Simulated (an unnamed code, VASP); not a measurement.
# AlN: VASP beside the unnamed code

INCAR

```
SYSTEM = AlN
  PREC = Accurate
  ENCUT = 520
  EDIFF = 1E-6
  ISMEAR = 0
  SIGMA = 0.05
  LREAL = .False.
  LASPH = .True.
  NELM = 60
  ALGO = Normal
  ISIF = 2
  LWAVE = .False.
  LCHARG = .True.
  GGA = CA
  LELF = .True.
  LVHAR = .True.
  NBANDS = 26
```

The input KPOINTS:

```
regular mesh
0
Gamma
  8 6 4
  0 0 0
```

The input POSCAR:

```
AlN
1.0
   -1.6378403119      2.8368226349      0.0000000000
    0.0000000000      0.0000000000      4.1006264518
    4.9135209358      2.8368226349      0.0000000000
Al N
4 4
Direct
    0.5567820924      0.7500000000      0.1098845743
    1.0000000000      0.7500000000      0.6666666667
    0.0000000000      0.2500000000      0.3333333333
    0.5000000000      0.2500000000      0.8333333333
    0.5000000000      0.2500000000      0.1666666667
    1.0000000000      0.2500000000      0.6666666667
    0.0000000000      0.7500000000      0.3333333333
    0.5000000000      0.7500000000      0.8333333333
```

Input for the unnamed code:

```yaml
crystal:
  lattice:
    - [-1.6378403119, 2.8368226349, 0.0]
    - [0.0, 0.0, 4.1006264518]
    - [4.9135209358, 2.8368226349, 0.0]
  atoms:
    - { symbol: Al, position: [0.5567820924, 0.75, 0.1098845743] }
    - { symbol: Al, position: [1.0, 0.75, 0.6666666667] }
    - { symbol: Al, position: [0.0, 0.25, 0.3333333333] }
    - { symbol: Al, position: [0.5, 0.25, 0.8333333333] }
    - { symbol: "N", position: [0.5, 0.25, 0.1666666667] }
    - { symbol: "N", position: [1.0, 0.25, 0.6666666667] }
    - { symbol: "N", position: [0.0, 0.75, 0.3333333333] }
    - { symbol: "N", position: [0.5, 0.75, 0.8333333333] }
basis:
  ecutwfc: 420
kpoints:
  mp_grid: { grid: [8, 6, 4] }
hamiltonian:
  xc: lda
  pseudopotentials: { kind: paw, paw: { folder: soft_1 } }
scf:
  occupations: { method: gaussian, width: 0.05 }
output:
  forces: true
  stress: true
  eigenvalues: true
```

Alike in both runs: task single point; functional LDA; k mesh 8 × 6 × 4; occupations gaussian, width 0.05 eV; no spin polarisation.

```csv
,VASP,unnamed code
version,VASP 6.6.1,unnamed code
potentials or method,"VASP PAW LDA potentials, release 64 (Al, N), cutoff 520 eV","scalar-relativistic, plane waves, PAW"
valence electrons in the cell,32,32
```

The unnamed code gave:

```
gap on the k mesh at the Fermi level (eV)                     : 2.90
least direct gap on the mesh (eV)                             : 2.90
pressure (GPa)                                                : 6.8
traceless stress, the component that is largest in VASP (GPa) : 12.55
rms of the force components (eV/Å)                            : 2.912
```

Problem. What did VASP give for the same quantities?

Solution. gap on the k mesh at the Fermi level (eV): 2.90; least direct gap on the mesh (eV): 2.90; pressure (GPa): 7.6; traceless stress, the component that is largest in VASP (GPa): 12.93; rms of the force components (eV/Å): 2.955.

LDA's correlation is that of Perdew and Zunger in VASP and of Perdew and Wang (1992) in the unnamed code. Atom by atom the forces differ by 0.046 eV/Å (rms over components).

Cost of the runs:

- unnamed code: 10 s of wall time on 2 threads of an Arm Neoverse N1, started by `dft run input.yaml --threads 2 --pin off --max-ram 4096MiB --backend cpu --events-out ev --progress --plain --runs-dir out`.

Each time is that of a single run on a host shared with other jobs, which can slow it. A time includes anything else that the run computed. The unnamed code was a development build. These times show the scale of the cost.
